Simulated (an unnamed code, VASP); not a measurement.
# Tl2F: VASP beside the unnamed code

```
Tl F
1.0
     5.24295    0.00000    0.00000
    -2.62148    4.54053    0.00000
     0.00000    0.00000    3.20198
Tl F
2 1
Direct
  0.33333 0.66667 0.50000
  0.66667 0.33333 0.50000
  0.00000 0.00000 0.00000
```

Change from the starting cell: species swapped into the EuHg2 type (P6/mmm, No. 191).

Alike in both runs: functional PBE; k mesh 6 × 6 × 6; occupations gaussian, width 0.1 eV; no spin polarisation.

The unnamed code relaxed the structure, and its values are those at the end. VASP's run is a single point on that final structure, the one shown.

|  | VASP | unnamed code |
| --- | --- | --- |
| version | VASP 6.6.1 | unnamed code |
| potentials or method | VASP PAW PBE potentials, release 64 (Tl_d, F) | scalar-relativistic, plane waves, PAW |
| plane-wave cutoff (eV) | 520 | 420 |
| valence electrons in the cell | 33 | 33 |

|  | VASP | unnamed code | unnamed code less VASP |
| --- | --- | --- | --- |
| gap on the k mesh at the Fermi level (eV) | none | none | - |
| pressure (GPa) | 0.0 | 0.1 | +0.13 |

A gap of «none» marks a metal or a gap that the smearing closes.

Neither program's run includes spin-orbit coupling.

Cost of the runs:

|  | VASP | unnamed code |
| --- | --- | --- |
| wall time | not given | 41 s |
| run on | 1 core | 1 thread |
| processor | AMD EPYC 9755 | Arm Neoverse N1 |
| launch command | `mpirun -np 1 vasp_std > vasp.out` | `dft run input.yaml --threads 1 --pin off --max-ram 2560MiB --backend cpu --events-out ev --progress --plain --runs-dir out` |

Each time is that of a single run on a shared host, so it is rough. The unnamed code's time covers its whole relaxation, of 9 steps. The unnamed code was a development build. These times show the scale of the cost.
